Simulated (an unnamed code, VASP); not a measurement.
**Two plane-wave programs on Be2SbCl**

```
CELL_PARAMETERS angstrom
4.33731 0.00000 0.00000
-2.16865 3.75622 0.00000
0.00000 0.00000 5.66188
ATOMIC_POSITIONS crystal
Be 0.33333 0.66667 0.00000
Be 0.66667 0.33333 0.00000
Sb 0.00000 0.00000 0.00000
Cl 0.00000 0.00000 0.50000
```

Alike in both runs: functional PBE; k mesh 12 × 12 × 8; occupations gaussian, width 0.1 eV; no spin polarisation.

The unnamed code relaxed the structure, and its values are those at the end. VASP's run is a single point on that final structure, the one shown.

|  | VASP | unnamed code |
| --- | --- | --- |
| version | VASP 6.6.1 | unnamed code |
| potentials or method | VASP PAW PBE potentials, release 64 (Be, Sb_d_GW, Cl) | scalar-relativistic, plane waves, PAW |
| plane-wave cutoff (eV) | 500 | 420 |
| valence electrons in the cell | 26 | 26 |

```csv
,VASP,unnamed code,unnamed code less VASP
gap on the k mesh at the Fermi level (eV),none,none,-
pressure (GPa),0.0,0.0,+0.03
```

A gap of «none» marks a metal or a gap that the smearing closes.

Spin-orbit coupling is off throughout.

Cost of the runs:

- unnamed code: 33 s of wall time on 1 thread of an Arm Neoverse V2, started by `dft run input.yaml --threads 1 --pin off --max-ram 2048MiB --backend cpu --events-out ev --progress --plain --runs-dir out`.

Each time is that of a single run on a host shared with other jobs, which can slow it. The unnamed code's time covers its whole relaxation, of 4 steps. The unnamed code was a development build. These times show the scale of the cost.
